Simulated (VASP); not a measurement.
# Ba6LiNb2IrCl2O12 (P3m1) in VASP: further runs

The runs below take Ba6LiNb2IrCl2O12 through electric field gradients, with PBE, r2SCAN.

All numbers are computed with VASP 6.6.1; they aren't measurements. Logs are shortened: lines on timing, memory, paths and dates and some standing lists are left out, and cuts for length are marked.

**1. The cell of the first run**

Symmetry: P3m1, No. 156, trigonal system. The conventional cell has a = 5.957 Å, b = 5.957 Å, c = 15.558 Å, α = 90.00°, β = 90.00°, γ = 120.00°. Within 3.4 Å of Ba (site symmetry 3m) lie 3 O at 2.55 Å and 1 Cl at 3.38 Å. Ba (site symmetry 3m) has 9 O at 2.68 to 3.02 Å and 1 Cl at 3.24 Å and 3 Nb at 3.47 Å within 3.5 Å. Within 3.4 Å of Ba (site symmetry 3m) lie 3 O at 2.58 Å and 1 Cl at 3.22 Å. Within 3.5 Å of Ba (site symmetry 3m) lie 1 Li at 2.68 Å and 9 O at 2.71 to 3.00 Å. Ba (site symmetry 3m) has 12 O at 3.00 to 3.30 Å and 3 Li at 3.44 Å and 3 Ir at 3.59 Å and 3 Nb at 3.89 Å within 3.9 Å. Within 3.5 Å of Ba (site symmetry 3m) lie 1 Li at 2.64 Å and 9 O at 2.88 to 2.99 Å and 1 Cl at 3.05 Å. Within 2.5 Å of Li (site symmetry 3m) lie 3 O at 1.85 Å. Nb (site symmetry 3m) has 6 O at 1.93 to 2.16 Å within 2.6 Å.

**2. Electric field gradients, PBE**

The input, INCAR:

```
  ALGO = Normal
  EDIFF = 1E-8
  ENCUT = 520
  GGA = PE
  ISIF = 2
  ISMEAR = -1
  LASPH = True
  LCHARG = False
  LEFG = True
  LREAL = Auto
  LWAVE = False
  NBANDS = 110
  NELM = 100
  PREC = Accurate
  SIGMA = 0.02
```

The input, KPOINTS:

```
k-points
0
Gamma
  5 5 2
```

The input, POSCAR:

```
Ba6LiNb2IrCl2O12
1.0
    5.9567960547      0.0000000000      0.0000000000
   -2.9783980274      5.1587367086      0.0000000000
    0.0000000000      0.0000000000     15.5581530061
Ba Li Nb Ir Cl O
6 1 2 1 2 12
Direct
    0.0000000000      0.0000000000      0.3632880000
    0.0000000000      0.0000000000      0.7890150000
    0.3333333333      0.6666666667      0.6355650000
    0.3333333333      0.6666666667      0.8911220000
    0.0000000000      0.0000000000      0.0664730000
    0.3333333333      0.6666666667      0.2327570000
    0.3333333333      0.6666666667      0.0631810000
    0.6666666667      0.3333333333      0.8179430000
    0.6666666667      0.3333333333      0.1834940000
    0.6666666667      0.3333333333      0.0009040000
    0.3333333333      0.6666666667      0.4288160000
    0.0000000000      0.0000000000      0.5807810000
    0.8192198333      0.6384396667      0.9130780000
    0.9950423333      0.4975211667      0.7578640000
    0.8278563333      0.6557126667      0.2452720000
    0.5024788333      0.0049576667      0.7578640000
    0.5024788333      0.4975211667      0.7578640000
    0.5086058333      0.0172116667      0.0883320000
    0.8278563333      0.1721436667      0.2452720000
    0.9827883333      0.4913941667      0.0883320000
    0.5086058333      0.4913941667      0.0883320000
    0.3615603333      0.1807801667      0.9130780000
    0.3442873333      0.1721436667      0.2452720000
    0.8192198333      0.1807801667      0.9130780000
```

Potentials or basis: VASP PAW PBE potentials, release 64 (Ba_sv, Li_sv, Nb_sv, Ir, Cl, O).

The run is started by

```bash
$ cat potpaw_PBE.64/Ba_sv/POTCAR potpaw_PBE.64/Li_sv/POTCAR potpaw_PBE.64/Nb_sv/POTCAR potpaw_PBE.64/Ir/POTCAR potpaw_PBE.64/Cl/POTCAR potpaw_PBE.64/O/POTCAR > POTCAR
$ mpirun -np 1 vasp_std > vasp.out
```

OUTCAR:

```text
EDIFF = 1E-8
   ENCUT = 520
   GGA = PE
   ISIF = 2
   ISMEAR = -1
   LASPH = True
   LREAL = Auto
   NELM = 100
   PREC = Accurate

 ion  position               nearest neighbor table
   1  0.000  0.000  0.363-  23 2.55  15 2.55  19 2.55  12 3.38  11 3.59  11 3.59  11 3.59   6 3.99
                             6 3.99   6 3.99   5 4.62
   2  0.000  0.000  0.789-  22 2.68  13 2.68  24 2.68  16 3.02  14 3.02  17 3.02  17 3.02  16 3.02
                            14 3.02  12 3.24   8 3.47   8 3.47   8 3.47   4 3.79   4 3.79   4 3.79
   3  0.333  0.667  0.636-  14 2.58  17 2.58  16 2.58  11 3.22  12 3.54  12 3.54  12 3.54   4 3.98
                             2 4.19   2 4.19   2 4.19
   4  0.333  0.667  0.891-   7 2.68  14 2.71  17 2.71  16 2.71  13 3.00  13 3.00  24 3.00  24 3.00
                            22 3.00  22 3.00   8 3.62   8 3.62   8 3.62   2 3.79   2 3.79   2 3.79
   5  0.000  0.000  0.066-  18 3.00  20 3.00  21 3.00  21 3.00  18 3.00  20 3.00  22 3.03  13 3.03
                            24 3.03  23 3.30  15 3.30  19 3.30   7 3.44   7 3.44   7 3.44  10 3.59
   6  0.333  0.667  0.233-   7 2.64  20 2.88  21 2.88  18 2.88  15 2.99  15 2.99  19 2.99  19 2.99
                            23 2.99  23 2.99  11 3.05   9 3.52   9 3.52   9 3.52   1 3.99   1 3.99
   7  0.333  0.667  0.063-  20 1.85  21 1.85  18 1.85   6 2.64   4 2.68   5 3.44   5 3.44   5 3.44

   8  0.667  0.333  0.818-  14 1.93  16 1.93  17 1.93  24 2.16  22 2.16  13 2.16  10 2.85   2 3.47
                             2 3.47   2 3.47   4 3.62   4 3.62   4 3.62
   9  0.667  0.333  0.183-  19 1.92  23 1.92  15 1.92  20 2.20  18 2.20  21 2.20  10 2.84   6 3.52
                             6 3.52   6 3.52   5 3.89   5 3.89   5 3.89
  10  0.667  0.333  0.001-  24 2.08  22 2.08  13 2.08  20 2.12  18 2.12  21 2.12   9 2.84   8 2.85
                             5 3.59   5 3.59   5 3.59   4 3.84   4 3.84   4 3.84
  11  0.333  0.667  0.429-   6 3.05   3 3.22   1 3.59   1 3.59   1 3.59
  12  0.000  0.000  0.581-   2 3.24   1 3.38   3 3.54   3 3.54   3 3.54
  13  0.819  0.638  0.913-  10 2.08   8 2.16   2 2.68   4 3.00   4 3.00   5 3.03
  14  0.995  0.498  0.758-   8 1.93   3 2.58   4 2.71   2 3.02   2 3.02
  15  0.828  0.656  0.245-   9 1.92   1 2.55   6 2.99   6 2.99   5 3.30
  16  0.502  0.005  0.758-   8 1.93   3 2.58   4 2.71   2 3.02   2 3.02
  17  0.502  0.498  0.758-   8 1.93   3 2.58   4 2.71   2 3.02   2 3.02
  18  0.509  0.017  0.088-   7 1.85  10 2.12   9 2.20   6 2.88   5 3.00   5 3.00
  19  0.828  0.172  0.245-   9 1.92   1 2.55   6 2.99   6 2.99   5 3.30
  20  0.983  0.491  0.088-   7 1.85  10 2.12   9 2.20   6 2.88   5 3.00   5 3.00
  21  0.509  0.491  0.088-   7 1.85  10 2.12   9 2.20   6 2.88   5 3.00   5 3.00
  22  0.362  0.181  0.913-  10 2.08   8 2.16   2 2.68   4 3.00   4 3.00   5 3.03
  23  0.344  0.172  0.245-   9 1.92   1 2.55   6 2.99   6 2.99   5 3.30
  24  0.819  0.181  0.913-  10 2.08   8 2.16   2 2.68   4 3.00   4 3.00   5 3.03

  LATTYP: Found a hexagonal cell.
 ALAT       =     5.9567960547
 C/A-ratio  =     2.6118324118

[... 1295 lines left out ...]
  external PRESSURE =     -12.6768532 kB  Pullay stress =       0.0000000 kB

 VOLUME and BASIS-vectors are now :
 -----------------------------------------------------------------------------
  energy-cutoff  :      520.00
  volume of cell :      478.09
      direct lattice vectors                 reciprocal lattice vectors
     5.956796055  0.000000000  0.000000000     0.167875481  0.096922954  0.000000000
    -2.978398027  5.158736709  0.000000000     0.000000000  0.193845908  0.000000000
     0.000000000  0.000000000 15.558153006     0.000000000  0.000000000  0.064274982

 POSITION                                       TOTAL-FORCE (eV/Angst)
 -----------------------------------------------------------------------------------
      0.00000      0.00000      5.65209        -0.000000      0.000000      0.022163
      0.00000      0.00000     12.27562        -0.000000     -0.000000     -0.025985
     -0.00000      3.43916      9.88822        -0.000000      0.000000     -0.035415
     -0.00000      3.43916     13.86421        -0.000000      0.000000     -0.019428
      0.00000      0.00000      1.03420        -0.000000      0.000000     -0.010481
     -0.00000      3.43916      3.62127        -0.000000      0.000000      0.023328
[... 16 lines left out ...]
      1.53814      0.88804      3.81598         0.435915      0.251675     -0.286585
      4.34149      0.93260     14.20581        -0.183313      0.105836     -0.191092
 -----------------------------------------------------------------------------------
    total drift:                                0.000004     -0.000002      0.021064

  FREE ENERGIE OF THE ION-ELECTRON SYSTEM (eV)
  ---------------------------------------------------
  free  energy   TOTEN  =      -165.2754370378 eV

  energy  without entropy=     -165.2754370378  energy(sigma->0) =     -165.27543704

 Electric field gradients (V/A^2)
---------------------------------------------------------------------
 ion       V_xx      V_yy      V_zz      V_xy      V_xz      V_yz
---------------------------------------------------------------------
   1      80.465    80.465  -160.930    -0.000    -0.000     0.000
   2       7.471     7.471   -14.943    -0.000     0.000    -0.000
   3      82.857    82.857  -165.714    -0.000    -0.000     0.000
   4     -65.343   -65.344   130.687    -0.001    -0.000     0.000
   5     -24.239   -24.239    48.478    -0.000     0.000    -0.000
   6     -36.918   -36.918    73.835    -0.000     0.000    -0.000
[... 16 lines left out ...]
  23     -11.595    10.507     1.088   -19.139    -2.667    -1.540
  24       3.629   -32.041    28.412   -30.891   -48.686    28.109
---------------------------------------------------------------------

 Electric field gradients after diagonalization (V/A^2)
 (convention: |V_zz| > |V_xx| > |V_yy|)
----------------------------------------------------------------------
 ion       V_xx      V_yy      V_zz     asymmetry (V_yy - V_xx)/ V_zz
----------------------------------------------------------------------
   1      80.465    80.465  -160.930       0.000
   2       7.471     7.471   -14.943       0.000
   3      82.857    82.857  -165.714       0.000
   4     -65.344   -65.343   130.687       0.000
   5     -24.239   -24.238    48.478       0.000
   6     -36.918   -36.917    73.835       0.000
[... 16 lines left out ...]
  23      21.556     1.481   -23.038       0.871
  24     -49.876   -31.387    81.263       0.228
----------------------------------------------------------------------

           NMR quadrupolar parameters

 Cq : quadrupolar parameter    Cq=e*Q*V_zz/h
 eta: asymmetry parameters     (V_yy - V_xx)/ V_zz
 Q  : nuclear electric quadrupole moment in mb (millibarn)
----------------------------------------------------------------------
 ion       Cq(MHz)       eta       Q (mb)
----------------------------------------------------------------------
   1      -0.389       0.000       1.000
   2      -0.036       0.000       1.000
   3      -0.401       0.000       1.000
   4       0.316       0.000       1.000
   5       0.117       0.000       1.000
   6       0.179       0.000       1.000
[... 16 lines left out ...]
  23      -0.056       0.871       1.000
  24       0.196       0.228       1.000
----------------------------------------------------------------------
```

stdout:

```text
POSCAR found type information on POSCAR BaLiNbIrClO
 POSCAR found :  6 types and      24 ions
 scaLAPACK will be used
 LDA part: xc-table for (Slater+PW92), standard interpolation
 POSCAR, INCAR and KPOINTS ok, starting setup
 FFT: planning ... GRIDC
 FFT: planning ... GRID_SOFT
 FFT: planning ... GRID
 WAVECAR not read
 entering main loop
ion   1

ion   2

ion   3

ion   4

ion   5

ion   6

ion   7

ion   8

ion   9

ion  10
[... 85 lines left out ...]
     0.0000293    19.8422886    -0.3192348    -1.3125370    -0.5529308    11.4559507
     0.0000403    19.8422855    -0.3192349    -1.3125368    -0.5529310    11.4559489
     0.0000555    19.8422802    -0.3192351    -1.3125365    -0.5529314    11.4559458
     0.0000765    19.8422712    -0.3192354    -1.3125360    -0.5529320    11.4559406

ion  24
     0.0000293     8.7068700    -8.9008499    -7.2821217    15.4167243    -5.0269137
     0.0000403     8.7068699    -8.9008498    -7.2821216    15.4167242    -5.0269137
     0.0000555     8.7068698    -8.9008497    -7.2821215    15.4167240    -5.0269136
     0.0000765     8.7068696    -8.9008495    -7.2821213    15.4167236    -5.0269135

     0.0000293    27.1866222   -25.9857245   -22.3336650    45.0085951   -15.6962037
     0.0000403    27.1866175   -25.9857202   -22.3336612    45.0085876   -15.6962010
     0.0000555    27.1866095   -25.9857128   -22.3336547    45.0085748   -15.6961964
     0.0000765    27.1865961   -25.9857004   -22.3336437    45.0085533   -15.6961886
```

Run time: 13 min. Hardware: 1 thread of Intel Xeon 6975P-C (Granite Rapids), shared host; peak memory 0.82 GiB.

What came out:

```
Free energy            : -165.2754 eV
Largest force          : 0.579 eV/Å
Band gap on the k mesh : 1.62 eV, indirect (least direct gap 1.84 eV)
```

Forces in eV/Å, atoms in the order of the input:
```
Ba   0.000  0.000  0.022
Ba   0.000  0.000 -0.026
Ba   0.000  0.000 -0.035
Ba   0.000  0.000 -0.019
Ba   0.000  0.000 -0.010
Ba   0.000  0.000  0.023
Li   0.000  0.000  0.053
Nb   0.000  0.000 -0.146
Nb   0.000  0.000  0.360
Ir   0.000  0.000 -0.028
Cl   0.000  0.000 -0.010
Cl   0.000  0.000 -0.013
O    0.000 -0.212 -0.191
O   -0.433 -0.250  0.270
O    0.000 -0.503 -0.287
O    0.000  0.500  0.270
O    0.433 -0.250  0.270
O    0.000  0.118  0.150
O   -0.436  0.252 -0.287
O   -0.102 -0.059  0.150
O    0.102 -0.059  0.150
O    0.183  0.106 -0.191
O    0.436  0.252 -0.287
O   -0.183  0.106 -0.191
```

Electric field gradients, principal values (V/Å²):
| atom | least | middle | greatest (by size) |
| --- | --- | --- | --- |
| 1 Ba | 80.465 | 80.465 | -160.930 |
| 2 Ba | 7.471 | 7.471 | -14.943 |
| 3 Ba | 82.857 | 82.857 | -165.714 |
| 4 Ba | -65.343 | -65.344 | 130.687 |
| 5 Ba | -24.238 | -24.239 | 48.478 |
| 6 Ba | -36.917 | -36.918 | 73.835 |
| 7 Li | -3.126 | -3.138 | 6.264 |
| 8 Nb | -8.728 | -8.729 | 17.457 |
| 9 Nb | -1.805 | -1.806 | 3.611 |
| 10 Ir | 32.761 | 32.762 | -65.523 |
| 11 Cl | -1.244 | -1.244 | 2.488 |
| 12 Cl | -1.034 | -1.035 | 2.069 |
| 13 O | -31.386 | -49.878 | 81.264 |
| 14 O | 2.295 | 19.433 | -21.728 |
| 15 O | 1.481 | 21.556 | -23.038 |
| 16 O | 2.295 | 19.433 | -21.728 |
| 17 O | 2.295 | 19.434 | -21.728 |
| 18 O | -26.625 | -55.166 | 81.791 |
| 19 O | 1.483 | 21.556 | -23.039 |
| 20 O | -26.625 | -55.166 | 81.791 |
| 21 O | -26.627 | -55.162 | 81.788 |
| 22 O | -31.386 | -49.878 | 81.264 |
| 23 O | 1.481 | 21.556 | -23.038 |
| 24 O | -31.387 | -49.876 | 81.263 |

Caveat: the cutoff is under 1.25 times the usual one of these potentials, so pressure, stress and relaxed cells hold a basis-set (Pulay) error; without QUAD_EFG the Cq values of the log hold for a quadrupole moment of 1 mb, not for the nuclei; spin-orbit coupling is left out, which moves the levels of the heavy elements. A k mesh can miss the band edges.

**3. Electric field gradients, r2SCAN**

POSCAR is that of step 2.

The input, INCAR.step1:

```
SYSTEM = Ba6LiNb2IrCl2O12
ALGO = Normal ; EDIFF = 1E-4
ENCUT = 520 ; GGA = PE
ISMEAR = -1 ; LASPH = .TRUE.
LCHARG = .FALSE. ; LREAL = Auto
LWAVE = .TRUE. ; NBANDS = 110
NELM = 100 ; PREC = Accurate
SIGMA = 0.02
```

The input, INCAR.step2:

```
SYSTEM = Ba6LiNb2IrCl2O12
ALGO = Normal ; EDIFF = 1E-8
ENCUT = 520 ; ISIF = 2
ISMEAR = -1 ; ISTART = 1
LASPH = .TRUE. ; LCHARG = .FALSE.
LEFG = .TRUE. ; LMIXTAU = .TRUE.
LREAL = Auto ; LWAVE = .FALSE.
METAGGA = R2SCAN ; NBANDS = 110
NELM = 100 ; PREC = Accurate
SIGMA = 0.02
```

The input, KPOINTS:

```
k-points
0
G
  5 5 2
  0 0 0
```

Potentials or basis: VASP PAW PBE potentials, release 64 (Ba_sv, Li_sv, Nb_sv, Ir, Cl, O).

The run is started by

```bash
$ cat potpaw_PBE.64/Ba_sv/POTCAR potpaw_PBE.64/Li_sv/POTCAR potpaw_PBE.64/Nb_sv/POTCAR potpaw_PBE.64/Ir/POTCAR potpaw_PBE.64/Cl/POTCAR potpaw_PBE.64/O/POTCAR > POTCAR
$ cp INCAR.step1 INCAR
$ mpirun -np 1 vasp_std > vasp.out
$ cp INCAR.step2 INCAR
$ mpirun -np 1 vasp_std > vasp.out
```

OUTCAR:

```text
SYSTEM = Ba6LiNb2IrCl2O12
   EDIFF = 1E-8
   ENCUT = 520
   ISIF = 2
   ISMEAR = -1
   ISTART = 1
   LASPH = .TRUE.
   LREAL = Auto
   METAGGA = R2SCAN
   NELM = 100
   PREC = Accurate

 ion  position               nearest neighbor table
   1  0.000  0.000  0.363-  23 2.55  15 2.55  19 2.55  12 3.38  11 3.59  11 3.59  11 3.59   6 3.99
                             6 3.99   6 3.99   5 4.62
   2  0.000  0.000  0.789-  22 2.68  13 2.68  24 2.68  16 3.02  14 3.02  17 3.02  17 3.02  16 3.02
                            14 3.02  12 3.24   8 3.47   8 3.47   8 3.47   4 3.79   4 3.79   4 3.79
   3  0.333  0.667  0.636-  14 2.58  17 2.58  16 2.58  11 3.22  12 3.54  12 3.54  12 3.54   4 3.98
                             2 4.19   2 4.19   2 4.19
   4  0.333  0.667  0.891-   7 2.68  14 2.71  17 2.71  16 2.71  13 3.00  13 3.00  24 3.00  24 3.00
                            22 3.00  22 3.00   8 3.62   8 3.62   8 3.62   2 3.79   2 3.79   2 3.79
   5  0.000  0.000  0.066-  18 3.00  20 3.00  21 3.00  21 3.00  18 3.00  20 3.00  22 3.03  13 3.03
[... 1404 lines left out ...]
 ion       V_xx      V_yy      V_zz     asymmetry (V_yy - V_xx)/ V_zz
----------------------------------------------------------------------
   1      84.524    84.523  -169.047       0.000
   2      10.426    10.426   -20.853       0.000
   3      87.350    87.349  -174.699       0.000
   4     -66.856   -66.855   133.710       0.000
   5     -26.013   -26.012    52.025       0.000
   6     -34.124   -34.124    68.247       0.000
[... 16 lines left out ...]
  23      19.872     2.333   -22.205       0.790
  24     -50.668   -29.345    80.012       0.266
----------------------------------------------------------------------

           NMR quadrupolar parameters

 Cq : quadrupolar parameter    Cq=e*Q*V_zz/h
 eta: asymmetry parameters     (V_yy - V_xx)/ V_zz
 Q  : nuclear electric quadrupole moment in mb (millibarn)
----------------------------------------------------------------------
 ion       Cq(MHz)       eta       Q (mb)
----------------------------------------------------------------------
   1      -0.409       0.000       1.000
   2      -0.050       0.000       1.000
   3      -0.422       0.000       1.000
   4       0.323       0.000       1.000
   5       0.126       0.000       1.000
   6       0.165       0.000       1.000
[... 16 lines left out ...]
  23      -0.054       0.790       1.000
  24       0.193       0.266       1.000
----------------------------------------------------------------------
```

Run time: 1.7 h. Hardware: 1 thread of Intel Xeon Platinum 8488C (Sapphire Rapids), shared host; peak memory 0.97 GiB.

What came out:

| Property | Result |
| --- | --- |
| Free energy | -412.2584 eV |
| Largest force | 0.873 eV/Å |
| Band gap on the k mesh | 1.97 eV, indirect (least direct gap 2.18 eV) |

Forces on the atoms (eV/Å):
```
Ba   0.000  0.000  0.017
Ba   0.000  0.000 -0.011
Ba   0.000  0.000 -0.027
Ba   0.000  0.000  0.089
Ba   0.000  0.000 -0.025
Ba   0.000  0.000 -0.076
Li   0.000  0.000  0.114
Nb   0.000  0.000 -0.239
Nb   0.000  0.000  0.492
Ir   0.000  0.000 -0.034
Cl   0.000  0.000 -0.017
Cl   0.000  0.000  0.002
O    0.000 -0.382 -0.281
O   -0.625 -0.361  0.464
O    0.000 -0.729 -0.480
O    0.000  0.722  0.464
O    0.625 -0.361  0.464
O    0.000  0.249  0.202
O   -0.632  0.365 -0.480
O   -0.215 -0.124  0.202
O    0.215 -0.124  0.202
O    0.331  0.191 -0.281
O    0.632  0.365 -0.480
O   -0.331  0.191 -0.281
```

Electric field gradients, principal values (V/Å²):
```
 atom    least   middle  greatest (by size)
 1 Ba   84.523   84.524            -169.047
 2 Ba   10.426   10.426             -20.853
 3 Ba   87.349   87.350            -174.699
 4 Ba  -66.855  -66.856             133.710
 5 Ba  -26.012  -26.013              52.025
 6 Ba  -34.124  -34.124              68.247
 7 Li   -2.966   -2.978               5.944
 8 Nb   -8.586   -8.587              17.173
 9 Nb   -2.053   -2.053               4.106
10 Ir   35.842   35.843             -71.685
11 Cl    1.587    1.588              -3.175
12 Cl    0.622    0.622              -1.244
 13 O  -29.344  -50.669              80.013
 14 O    2.633   18.680             -21.313
 15 O    2.333   19.872             -22.205
 16 O    2.633   18.680             -21.313
 17 O    2.632   18.681             -21.313
 18 O  -25.400  -55.267              80.667
 19 O    2.334   19.873             -22.207
 20 O  -25.400  -55.267              80.667
 21 O  -25.402  -55.263              80.665
 22 O  -29.344  -50.669              80.013
 23 O    2.333   19.872             -22.205
 24 O  -29.345  -50.668              80.012
```

Caveat: the cutoff is under 1.25 times the usual one of these potentials, so pressure, stress and relaxed cells hold a basis-set (Pulay) error; without QUAD_EFG the Cq values of the log hold for a quadrupole moment of 1 mb, not for the nuclei; the PAW data sets were made with another functional, which shifts forces and pressure a little; spin-orbit coupling is left out, which moves the levels of the heavy elements.
